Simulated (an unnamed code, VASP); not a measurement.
# One calculation of Be2S5, two programs

```
CELL_PARAMETERS angstrom
2.66070 -2.41695 -0.11248
2.66070 2.41695 -0.11248
-0.42872 0.00000 9.46175
ATOMIC_POSITIONS crystal
Be 0.51454 0.00496 0.12587
Be 0.99504 0.48546 0.87413
S 0.47816 0.37257 0.75607
S 0.14843 0.60811 0.57209
S 0.62743 0.52184 0.24393
S 0.39189 0.85157 0.42791
S 0.99451 0.00549 0.00000
```

Alike in both runs: functional PBE; k mesh 5 × 5 × 2; occupations gaussian, width 0.2 eV; no spin polarisation.

The unnamed code relaxed the structure, and its values are those at the end. VASP's run is a single point on that final structure, the one shown.

|  | VASP | unnamed code |
| --- | --- | --- |
| version | VASP 6.6.1 | unnamed code |
| potentials or method | VASP PAW PBE potentials, release 64 (Be, S) | scalar-relativistic, plane waves, PAW |
| plane-wave cutoff (eV) | 520 | 420 |
| valence electrons in the cell | 34 | 34 |

The unnamed code gave:

| Quantity | Value |
| --- | --- |
| gap on the k mesh at the Fermi level (eV) | 1.12 |
| least direct gap on the mesh (eV) | 1.37 |
| pressure (GPa) | 0.0 |
| rms of the force components (eV/Å) | 0.006 |

Problem. Which values does VASP return?

Solution. gap on the k mesh at the Fermi level (eV): 1.15; least direct gap on the mesh (eV): 1.40; pressure (GPa): -0.3; rms of the force components (eV/Å): 0.045.

With one functional, cell and mesh, what is left measures potentials, basis and numerics.

Run times:

|  | unnamed code | VASP |
| --- | --- | --- |
| wall time | 16 s | not given |
| run on | 1 thread | 1 core |
| processor | AMD EPYC 9R45 (Zen 5) | Intel Xeon 8259CL |
| launch command | `dft run input.yaml --threads 1 --pin off --max-ram 2560MiB --backend cpu --events-out ev --progress --plain --runs-dir out` | `mpirun -np 1 vasp_std > vasp.out` |

Each run was timed once on a host shared with other jobs, which can slow it. The unnamed code's time covers its whole relaxation, of 9 steps. The unnamed code was a development build. These times show the scale of the cost.
